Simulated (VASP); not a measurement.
# LiNbO3 (R-3) in VASP: notebook

LiNbO3 is run at these levels: LDA; tasks: single point.

All numbers are computed with VASP 6.6.1; they aren't measurements. Logs are shortened: lines on timing, memory, paths and dates and some standing lists are left out, and cuts for length are marked.

## 1. The cell of the first run

Symmetry: R-3, No. 148, trigonal system. Conventional cell: a = 5.209 Å, b = 5.209 Å, c = 14.337 Å, α = 90.00°, β = 90.00°, γ = 120.00°. Li (site symmetry 3) has 6 O at 2.17 to 2.26 Å within 2.9 Å. Nb (site symmetry 3) has 6 O at 1.89 to 2.11 Å within 2.5 Å. O (site symmetry 1) has 2 Nb at 1.89 to 2.11 Å and 2 Li at 2.17 to 2.26 Å and 1 O at 2.57 Å within 2.6 Å.

## 2. Single point, LDA (11.23 Å³/atom)

INCAR

```
ALGO = Normal
EDIFF = 1E-7
ENCUT = 520
GGA = CA
ISIF = 2
ISMEAR = 0
LASPH = True
LCHARG = False
LREAL = False
LWAVE = False
NBANDS = 45
NELM = 80
PREC = Accurate
SIGMA = 0.02
```

KPOINTS

```
k-points
0
Gamma
  6 6 6
```

POSCAR

```
LiNbO3
1.0
    2.6044038773      1.5036532796      4.7790048868
   -2.6044038773      1.5036532796      4.7790048868
    0.0000000000     -3.0073065593      4.7790048868
Li Nb O
2 2 6
Direct
    0.3563707752      0.3563707752      0.3563707752
    0.6436292248      0.6436292248      0.6436292248
    0.1454720618      0.1454720618      0.1454720618
    0.8545279382      0.8545279382      0.8545279382
    0.5606131633      0.9586439073      0.2112611777
    0.2112611777      0.5606131633      0.9586439073
    0.9586439073      0.2112611777      0.5606131633
    0.4393868367      0.0413560927      0.7887388223
    0.7887388223      0.4393868367      0.0413560927
    0.0413560927      0.7887388223      0.4393868367
```

Potentials or basis: VASP PAW LDA potentials, release 64 (Li_sv, Nb_sv, O).

The run is started by

```bash
$ cat potpaw_LDA.64/Li_sv/POTCAR potpaw_LDA.64/Nb_sv/POTCAR potpaw_LDA.64/O/POTCAR > POTCAR
$ mpirun -np 1 vasp_std > vasp.out
```

OUTCAR:

```text
EDIFF = 1E-7
   ENCUT = 520
   GGA = CA
   ISIF = 2
   ISMEAR = 0
   LASPH = True
   LREAL = False
   NELM = 80
   PREC = Accurate

 ion  position               nearest neighbor table
   1  0.356  0.356  0.356-   9 2.17  10 2.17   8 2.17   7 2.26   5 2.26   6 2.26
   2  0.644  0.644  0.644-   6 2.17   7 2.17   5 2.17  10 2.26   8 2.26   9 2.26
   3  0.145  0.145  0.145-  10 1.89   9 1.89   8 1.89   6 2.11   5 2.11   7 2.11
   4  0.855  0.855  0.855-   7 1.89   6 1.89   5 1.89   9 2.11   8 2.11  10 2.11
   5  0.561  0.959  0.211-   4 1.89   3 2.11   2 2.17   1 2.26
   6  0.211  0.561  0.959-   4 1.89   3 2.11   2 2.17   1 2.26
   7  0.959  0.211  0.561-   4 1.89   3 2.11   2 2.17   1 2.26
   8  0.439  0.041  0.789-   3 1.89   4 2.11   1 2.17   2 2.26
   9  0.789  0.439  0.041-   3 1.89   4 2.11   1 2.17   2 2.26
  10  0.041  0.789  0.439-   3 1.89   4 2.11   1 2.17   2 2.26

  LATTYP: Found a trigonal (rhomboedric) cell.
 ALAT       =     5.6464839015
 COS(alpha) =     0.5745089067

  Lattice vectors:

 A1 = (   2.6044038773,   1.5036532796,   4.7790048868)
 A2 = (  -2.6044038773,   1.5036532796,   4.7790048868)
 A3 = (   0.0000000000,  -3.0073065593,   4.7790048868)

Analysis of symmetry for initial positions (statically):
=====================================================================
 Subroutine PRICEL returns:
 Original cell was already a primitive cell.

 Routine SETGRP: Setting up the symmetry group for a
 trigonal (rhombohedral) supercell.

 Subroutine GETGRP returns: Found  6 space group operations
 (whereof  6 operations were pure point group operations)
 out of a pool of 12 trial point group operations.

The static configuration has the point symmetry S_6 .

Analysis of symmetry for dynamics (positions and initial velocities):
=====================================================================
 Subroutine PRICEL returns:
 Original cell was already a primitive cell.

 Routine SETGRP: Setting up the symmetry group for a
 trigonal (rhombohedral) supercell.

 Subroutine GETGRP returns: Found  6 space group operations
 (whereof  6 operations were pure point group operations)
 out of a pool of 12 trial point group operations.

The dynamic configuration has the point symmetry S_6 .

 Subroutine INISYM returns: Found  6 space group operations
 (whereof  6 operations are pure point group operations),
 and found     1 'primitive' translations

----------------------------------------------------------------------------------------

                                     Primitive cell

  volume of cell :     112.2910

  direct lattice vectors                    reciprocal lattice vectors
     2.604403877  1.503653280  4.779004887     0.191982513  0.110841155  0.069749528
    -2.604403877  1.503653280  4.779004887    -0.191982513  0.110841155  0.069749528
     0.000000000 -3.007306559  4.779004887     0.000000000 -0.221682311  0.069749528

  length of vectors
     5.646483901  5.646483901  5.646483901     0.232396307  0.232396307  0.232396307

  position of ions in fractional coordinates (direct lattice)
     0.356370775  0.356370775  0.356370775
     0.643629225  0.643629225  0.643629225
     0.145472062  0.145472062  0.145472062
     0.854527938  0.854527938  0.854527938
     0.560613163  0.958643907  0.211261178
     0.211261178  0.560613163  0.958643907
     0.958643907  0.211261178  0.560613163
     0.439386837  0.041356093  0.788738822
     0.788738822  0.439386837  0.041356093
     0.041356093  0.788738822  0.439386837

  ion indices of the primitive-cell ions
   primitive index   ion index
                 1           1
                 2           2
                 3           3
                 4           4
                 5           5
                 6           6
                 7           7
                 8           8
                 9           9
                10          10

----------------------------------------------------------------------------------------

 KPOINTS: k-points

Automatic generation of k-mesh.
 Grid dimensions read from file:
 generate k-points for:    6    6    6

 Generating k-lattice:

  Cartesian coordinates                     Fractional coordinates (reciprocal lattice)
     0.031997085  0.018473526  0.011624921     0.166666667 -0.000000000  0.000000000
    -0.031997085  0.018473526  0.011624921    -0.000000000  0.166666667  0.000000000
     0.000000000 -0.036947052  0.011624921     0.000000000  0.000000000  0.166666667

  Length of vectors
     0.038732718  0.038732718  0.038732718

  Shift w.r.t. Gamma in fractional coordinates (k-lattice)
     0.000000000  0.000000000  0.000000000

 Subroutine IBZKPT returns following result:
 ===========================================

 Found     40 irreducible k-points:

 Following reciprocal coordinates:
            Coordinates               Weight
  0.000000  0.000000  0.000000      1.000000
  0.166667  0.000000  0.000000      6.000000
  0.333333  0.000000  0.000000      6.000000
  0.500000  0.000000  0.000000      3.000000
  0.166667  0.166667  0.000000      6.000000
  0.333333  0.166667  0.000000      6.000000
[... 16 lines left out ...]
  0.333333  0.333333  0.166667      6.000000
  0.500000  0.333333  0.166667      6.000000
 [... further k-points ...]
   k-points           NKPTS =     40   k-points in BZ     NKDIM =     40   number of bands    NBANDS=     45
   number of dos      NEDOS =    301   number of ions     NIONS =     10
   total plane-waves  NPLWV =  74088
   dimension x,y,z NGX =    42 NGY =   42 NGZ =   42
   dimension x,y,z NGXF=    84 NGYF=   84 NGZF=   84
   ions per type =               2   2   6
   NGX,Y,Z   is equivalent  to a cutoff of  12.37, 12.37, 12.37 a.u.
   NGXF,Y,Z  is equivalent  to a cutoff of  24.73, 24.73, 24.73 a.u.
 SYSTEM =  unknown system
   PREC   = accura    normal or accurate (medium, high low for compatibility)
   ISTART =      0    job   : 0-new  1-cont  2-samecut
   ICHARG =      2    charge: 1-file 2-atom 10-const
   ISPIN  =      1    spin polarized calculation?
   LNONCOLLINEAR =      F non collinear calculations
   LSORBIT =      F    spin-orbit coupling
   LASPH  =      T    aspherical Exc in radial PAW
   ENCUT  =  520.0 eV  38.22 Ry    6.18 a.u.  10.50 10.50 10.50*2*pi/ulx,y,z
   NELM   =     80;   NELMIN=  2; NELMDL= -5     # of ELM steps
   EDIFF  = 0.1E-06   stopping-criterion for ELM
   LREAL  =      F    real-space projection
   EDIFFG = 0.1E-05   stopping-criterion for IOM
   NSW    =      0    number of steps for IOM
   IBRION =     -1    ionic relax: 0-MD 1-quasi-New 2-CG
   NFREE  =      0    steps in history (QN), initial steepest desc. (CG)
   ISIF   =      2    stress and relaxation
   ISYM   =      2    0-nonsym 1-usesym 2-fastsym
   POTIM  = 0.5000    time-step for ionic-motion
   TEBEG  =    0.0;   TEEND  =   0.0 temperature during run
   PSTRESS=    0.0 pullay stress
   NELECT =      68.0000    total number of electrons
   NUPDOWN=      -1.0000    fix difference up-down
   EMIN   =  10.00;   EMAX   =-10.00  energy-range for DOS
   EFERMI =   0.00;   METHOD = LEGACY
   ISMEAR =     0;   SIGMA  =   0.02  broadening in eV -4-tet -1-fermi 0-gaus
   EFERMI_NEDOS =   21; number of points for ismear=-14 and -15
   IALGO  =     38    algorithm
   IMIX   =      4    mixing-type and parameters
     AMIX     =   0.40;   BMIX     =  1.00
     AMIX_MAG =   1.60;   BMIX_MAG =  1.00
  volume/ion in A,a.u.               =      11.23        75.78
  Fermi-wavevector in a.u.,A,eV,Ry     =   1.385042  2.617349 26.100611  1.918341
  Thomas-Fermi vector in A             =   2.509489
   LORBIT       =      0    0 simple, 1 ext, 2 COOP (PROOUT), +10 PAW based schemes
   GGA     = CA    functional components
   LHFCALC =     F    Hartree Fock is set to
   AEXX    =    0.0000 exact exchange contribution
   IVDW    =     0    specifies the selected vdW correction
   LEPSILON=     F    determine dielectric tensor
   LRPA    =     F    only Hartree local field effects (RPA)
 non-spin polarized calculation
 Gauss-broadening in eV      SIGMA  =   0.02
  energy-cutoff  :      520.00
  volume of cell :      112.29
 maximum number of plane-waves:      3060
 NGX is ok and might be reduce to    42
   NGX = 21   NGY = 21   NGZ = 21

 number of electron      67.9999997 magnetization

 Free energy of the ion-electron system (eV)
  ---------------------------------------------------
  ext. energy  EPLUGINS =         0.00000000
  ---------------------------------------------------
  free energy    TOTEN  =       -87.09166913 eV

  energy without entropy =      -87.09166913  energy(sigma->0) =      -87.09166913

 E-fermi :   2.8080     XC(G=0): -10.9668

 val. band max:        2.6114487238   @ k =  -0.3333  -0.3333   0.1667
 cond. band min:       6.5779608005   @ k =  -0.3333   0.1667   0.1667
 fundamental gap:      3.9665120767
 Fermi energy:         2.8079822836

 k-point     1 :       0.0000    0.0000    0.0000
  band No.  band energies     occupation
      1     -51.0071      2.00000
      2     -50.9162      2.00000
      3     -38.8638      2.00000
      4     -38.8525      2.00000
      5     -27.7108      2.00000
      6     -27.7108      2.00000
[... 37 lines left out ...]
     44      11.5159      0.00000
     45      11.5165      0.00000

 k-point     2 :       0.1667    0.0000    0.0000
  band No.  band energies     occupation
      1     -51.0017      2.00000
      2     -50.9216      2.00000
      3     -38.8632      2.00000
      4     -38.8532      2.00000
      5     -27.7231      2.00000
      6     -27.6932      2.00000
[... 37 lines left out ...]
     44      11.4881      0.00000
     45      11.5337      0.00000

 k-point     3 :       0.3333    0.0000    0.0000
  band No.  band energies     occupation
      1     -50.9880      2.00000
      2     -50.9355      2.00000
      3     -38.8615      2.00000
      4     -38.8549      2.00000
      5     -27.7455      2.00000
      6     -27.6488      2.00000
[... 37 lines left out ...]
     44      11.5142      0.00000
     45      11.6936      0.00000

 k-point     4 :       0.5000    0.0000    0.0000
  band No.  band energies     occupation
      1     -50.9770      2.00000
      2     -50.9466      2.00000
      3     -38.8601      2.00000
      4     -38.8563      2.00000
      5     -27.7560      2.00000
      6     -27.6179      2.00000
[... 901 lines left out ...]
     44      11.4142      0.00000
     45      11.7409      0.00000

 k-point    23 :       0.3333    0.3333    0.1667
  band No.  band energies     occupation
      1     -51.0016      2.00000
      2     -50.9218      2.00000
      3     -38.8631      2.00000
      4     -38.8533      2.00000
      5     -27.7244      2.00000
      6     -27.6935      2.00000
[... 37 lines left out ...]
     44      11.3167      0.00000
     45      11.5503      0.00000

 k-point    24 :       0.5000    0.3333    0.1667
  band No.  band energies     occupation
      1     -50.9918      2.00000
      2     -50.9316      2.00000
      3     -38.8619      2.00000
      4     -38.8545      2.00000
      5     -27.7450      2.00000
      6     -27.6563      2.00000
[... 37 lines left out ...]
     44      11.2873      0.00000
     45      11.4290      0.00000

 [... further k-points ...]

------------------------ aborting loop because EDIFF is reached ----------------------------------------

  FORCE on cell =-STRESS in cart. coord.  units (eV):
  Direction    XX          YY          ZZ          XY          YZ          ZX
  --------------------------------------------------------------------------------------
  -------------------------------------------------------------------------------------
  Total       -2.9471500     -2.9471500     -3.1010556     -0.0000000      0.0000000      0.0000000
  in kB      -42.0501995    -42.0501995    -44.2461385     -0.0000002      0.0000000      0.0000000
  external PRESSURE =     -42.7821792 kB  Pullay stress =       0.0000000 kB

 VOLUME and BASIS-vectors are now :
 -----------------------------------------------------------------------------
  energy-cutoff  :      520.00
  volume of cell :      112.29
      direct lattice vectors                 reciprocal lattice vectors
     2.604403877  1.503653280  4.779004887     0.191982513  0.110841155  0.069749528
    -2.604403877  1.503653280  4.779004887    -0.191982513  0.110841155  0.069749528
     0.000000000 -3.007306559  4.779004887     0.000000000 -0.221682311  0.069749528

 POSITION                                       TOTAL-FORCE (eV/Angst)
 -----------------------------------------------------------------------------------
      0.00000     -0.00000      5.10929         0.000000      0.000000     -0.011298
      0.00000     -0.00000      9.22772         0.000000     -0.000000      0.011298
      0.00000     -0.00000      2.08564         0.000000     -0.000000      0.026407
      0.00000     -0.00000     12.25138         0.000000      0.000000     -0.026407
     -1.03663      1.64911      8.27016        -0.015001     -0.033611      0.031086
     -0.90985     -1.72230      8.27016         0.036608      0.003814      0.031086
      1.94649      0.07320      8.27016        -0.021607      0.029797      0.031086
      1.03663     -1.64911      6.06686         0.015001      0.033611     -0.031086
      0.90985      1.72230      6.06686        -0.036608     -0.003814     -0.031086
     -1.94649     -0.07320      6.06686         0.021607     -0.029797     -0.031086
 -----------------------------------------------------------------------------------
    total drift:                                0.000000     -0.000000      0.000000

  FREE ENERGIE OF THE ION-ELECTRON SYSTEM (eV)
  ---------------------------------------------------
  free  energy   TOTEN  =       -87.0916691262 eV

  energy  without entropy=      -87.0916691262  energy(sigma->0) =      -87.09166913
```

It took 3.7 min on 1 thread of Intel Xeon Platinum 8559C (Emerald Rapids), shared host; peak memory 0.31 GiB.

Results:

| Quantity | Value |
| --- | --- |
| Free energy | -87.0917 eV |
| Largest force | 0.048 eV/Å |
| Band gap on the k mesh | 3.97 eV (least direct gap 3.98 eV) |

Forces on the atoms (eV/Å):
```
Li   0.000  0.000 -0.011
Li   0.000  0.000  0.011
Nb   0.000  0.000  0.026
Nb   0.000  0.000 -0.026
O   -0.015 -0.034  0.031
O    0.037  0.004  0.031
O   -0.022  0.030  0.031
O    0.015  0.034 -0.031
O   -0.037 -0.004 -0.031
O    0.022 -0.030 -0.031
```

Caveat: the cutoff is under 1.25 times the usual one of these potentials, so pressure, stress and relaxed cells hold a basis-set (Pulay) error.

(Part 1 of 2 ends here.)
